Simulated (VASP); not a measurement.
A run of VASP 6.6.1 is set up as follows.

File INCAR:

```
PREC = Accurate
ENCUT = 520
EDIFF = 1E-6
ISMEAR = 0
SIGMA = 0.05
LREAL = F
LASPH = T
NELM = 100
ALGO = Normal
ISIF = 2
LWAVE = F
LCHARG = F
GGA = PE
NBANDS = 16
```

File KPOINTS:

```
Automatic mesh
0
Gamma
  20 20 10
```

File POSCAR:

```
Co
1.0
    2.4933817706      0.0000000000      0.0000000000
   -1.2466908853      2.1593319547      0.0000000000
    0.0000000000      0.0000000000      4.0310557688
Co
2
Direct
    0.3333333333      0.6666666667      0.7500000000
    0.6666666667      0.3333333333      0.2500000000
```

Potentials or basis: VASP PAW PBE potentials, release 64 (Co).

Run with:

```console
$ cat potpaw_PBE.64/Co/POTCAR > POTCAR
$ mpirun -np 1 vasp_std > vasp.out
```

**Question.** What does it give for the band gap on the k mesh?

**Answer.** Zero (band 9 reaches 10.48 eV, above the bottom of band 10 at 9.06 eV).

**Question.** Predict the pressure.

**Answer.** -11.8 GPa.

Stress tensor (GPa, compression positive):
```
-11.45   0.00   0.00
  0.00 -11.45   0.00
  0.00   0.00 -12.50
```

Caveat: the run has no spin polarisation. Spin polarisation is off, so any magnetic state and its effect on volume and gap are missing.

Timing: the PBE single point behind this (2 atoms in its input) took 54 s of wall time on one MPI rank of AMD EPYC 9R45 (Zen 5). The host was shared with other jobs, which can slow a run.
